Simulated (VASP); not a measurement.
ZrC: relaxation of cell and atoms with PBE+D3(BJ)

ZrC:

```
Zr C
1.0
     0.00000    2.35021    2.35021
     2.35021    0.00000    2.35021
     2.35021    2.35021    0.00000
Zr C
1 1
Cartesian
  2.3502 2.3502 2.3502
  0.0000 0.0000 0.0000
```

```json
{
 "Program": "VASP 6.6.1",
 "Task": "relaxation of cell and atoms",
 "Functional": "PBE",
 "Dispersion": "D3(BJ)",
 "Potentials or basis": "VASP PAW PBE potentials, release 64 (Zr_sv, C)",
 "Cutoff": "600 eV",
 "k mesh": "16 × 16 × 16",
 "Occupations": "gaussian, width 0.1 eV",
 "Spin": "no spin polarisation",
 "Dipole correction": "no",
 "Further INCAR settings": "ALGO = Normal; EDIFF = 1e-07; IBRION = 2; EDIFFG = -0.002; NSW = 100; ISIF = 3"
}
```

```
Relaxed volume                        : 12.76 Å³/atom
Relaxed cell                          : a = 3.305 Å, b = 3.305 Å, c = 3.305 Å, α = 60.00°, β = 60.00°, γ = 60.00°
Space group after relaxing (to 0.1 Å) : Fm-3m (No. 225)
Energy gained by relaxing             : 2.6 meV/atom
Ionic steps                           : 3
Pressure after relaxing               : 0.0 GPa
Band gap on the k mesh                : zero (bands 8 and 9 overlap by 1.31 eV)
Dispersion energy per atom            : -0.407 eV
```

The path:
| step | energy change (eV) | largest force (eV/Å) | pressure (GPa) | volume (Å³) |
| --- | --- | --- | --- | --- |
| 1 | 0.0000 | 0.0000 | -3.80 | 25.96 |
| 2 | 0.0094 | 0.0000 | 6.85 | 24.82 |
| 3 | -0.0053 | 0.0000 | -0.02 | 25.53 |

Final structure:
```cif
data_structure
_symmetry_space_group_name_H-M 'P 1'
_symmetry_Int_Tables_number 1
_cell_length_a 3.3051
_cell_length_b 3.3051
_cell_length_c 3.3051
_cell_angle_alpha 60.000
_cell_angle_beta 60.000
_cell_angle_gamma 60.000
_cell_volume 25.53
loop_
_atom_site_label
_atom_site_type_symbol
_atom_site_fract_x
_atom_site_fract_y
_atom_site_fract_z
_atom_site_occupancy
Zr1 Zr 0.50000 0.50000 0.50000 1
C1 C 0.00000 0.00000 0.00000 1
```

Levels at points of the mesh, in eV from the Fermi level:
| k point | band 4 | band 5 | band 6 | band 7 | band 8 | band 9 | band 10 | band 11 | band 12 |
| --- | --- | --- | --- | --- | --- | --- | --- | --- | --- |
| (0.00, 0.00, 0.00) | -25.73 | -11.35 | 0.95 | 0.95 | 0.95 | 1.11 | 1.11 | 1.11 | 2.87 |
| (0.50, 0.00, 0.00) | -25.81 | -8.20 | -5.35 | -2.98 | -2.98 | 4.60 | 4.60 | 5.45 | 6.62 |
| (0.50, 0.50, 0.00) | -26.03 | -10.21 | -2.02 | -1.80 | 0.09 | 0.09 | 4.55 | 5.80 | 5.80 |

It took 5 min on 1 thread of Intel Xeon 8481C, on a shared host, peak memory 0.22 GiB.
